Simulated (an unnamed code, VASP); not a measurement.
## C19O in VASP and in the unnamed code

```
CELL_PARAMETERS angstrom
7.39800 0.00000 0.00000
-3.69900 6.40686 0.00000
0.00000 0.00000 11.00000
ATOMIC_POSITIONS crystal
C 0.01399 0.01057 0.07877
C 0.23516 0.12113 0.07877
C 0.01213 0.34419 0.07884
C 0.23701 0.45660 0.07885
C 0.01424 0.67938 0.07882
C 0.23486 0.78969 0.07883
C 0.34548 0.01084 0.07877
C 0.57035 0.12331 0.07874
C 0.34759 0.34600 0.07872
C 0.56823 0.45630 0.07861
C 0.34732 0.67727 0.07883
C 0.56850 0.78786 0.07869
C 0.68096 0.01274 0.07875
C 0.90159 0.12305 0.07877
C 0.68068 0.34392 0.07869
C 0.90182 0.45452 0.07881
C 0.67882 0.67753 0.07861
C 0.90367 0.78993 0.07871
C 0.62641 0.56399 0.37644
O 0.48791 0.57470 0.41144
```

Alike in both runs: functional PBEsol; k mesh 2 × 2 × 1; occupations fermi-dirac, width 0.02 eV; no spin polarisation.

The unnamed code relaxed the structure, and its values are those at the end. VASP's run is a single point on that final structure, the one shown.

|  | VASP | unnamed code |
| --- | --- | --- |
| version | VASP 6.6.1 | unnamed code |
| potentials or method | VASP PAW PBE potentials, release 64 (C_h, O_h) | scalar-relativistic, plane waves, PAW |
| plane-wave cutoff (eV) | 1000 | 420 |
| valence electrons in the cell | 82 | 82 |

```tsv
	VASP	unnamed code	unnamed code less VASP
rms of the force components (eV/Å)	0.018	0.004	-0.0148
```

VASP's potentials were made for PBE, not for PBEsol, and the unnamed code warns of the same on its side. The functional is the same, so the differences come from potentials, cutoffs and numerics.

The k mesh is coarse, so the values compare programs but aren't converged.

Time and hardware:

- unnamed code: 151 s of wall time on 1 thread of an Intel Xeon Platinum 8375C (Ice Lake), started by `dft run input.yaml --threads 1 --pin off --max-ram 3072MiB --backend cpu --events-out ev --progress --plain --runs-dir out`.

Each time is that of a single run on a shared host, so it is rough. The unnamed code's time covers its whole relaxation, of 31 steps. The unnamed code was a development build. These times show the scale of the cost.
